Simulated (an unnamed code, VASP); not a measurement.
**Two plane-wave programs on Li2S**

```xyz
3
Lattice="0.0000 2.8540 2.8540 2.8540 0.0000 2.8540 2.8540 2.8540 0.0000" Properties=species:S:1:pos:R:3 pbc="T T T"
Li    1.3909    1.3909    1.3909
Li    4.2449    4.2449    4.2449
S     0.0000    0.0000    0.0000
```

Change from the starting cell: all Li atoms moved +0.062 Å, as atom 1 towards its neighbour atom 3 (S) at 2.472 Å.

Alike in both runs: task single point; functional r2SCAN; k mesh 8 × 8 × 8; occupations gaussian, width 0.05 eV; no spin polarisation.

|  | VASP | unnamed code |
| --- | --- | --- |
| version | VASP 6.6.1 | unnamed code |
| potentials or method | VASP PAW PBE potentials, release 64 (Li_sv, S), cutoff 830 eV | scalar-relativistic, plane waves, PAW |
| valence electrons in the cell | 12 | 12 |

```tsv
	VASP	unnamed code	unnamed code less VASP
gap on the k mesh at the Fermi level (eV)	3.86	3.88	+0.018
least direct gap on the mesh (eV)	5.00	4.91	-0.091
pressure (GPa)	-0.5	-0.3	+0.18
traceless stress, the component that is largest in VASP (GPa)	0.06	0.06	-0.003
rms of the force components (eV/Å)	0.106	0.098	-0.0079
```

VASP's potentials were made for PBE, not for r2SCAN. Atom by atom the forces differ by 0.008 eV/Å (rms over components).

Time and hardware:

|  | VASP | unnamed code |
| --- | --- | --- |
| wall time | not given | 12 s |
| run on | 1 core | 1 thread |
| processor | Intel Xeon 6975P-C (Granite Rapids) | Arm Neoverse V1 |
| launch command | `mpirun -np 1 vasp_std > vasp.out` | `dft run input.yaml --threads 1 --pin off --max-ram 2560MiB --backend cpu --events-out ev --progress --plain --runs-dir out` |

Each run was timed once on a host shared with other jobs, which can slow it. A run may also have computed things that aren't shown. The unnamed code was a development build.
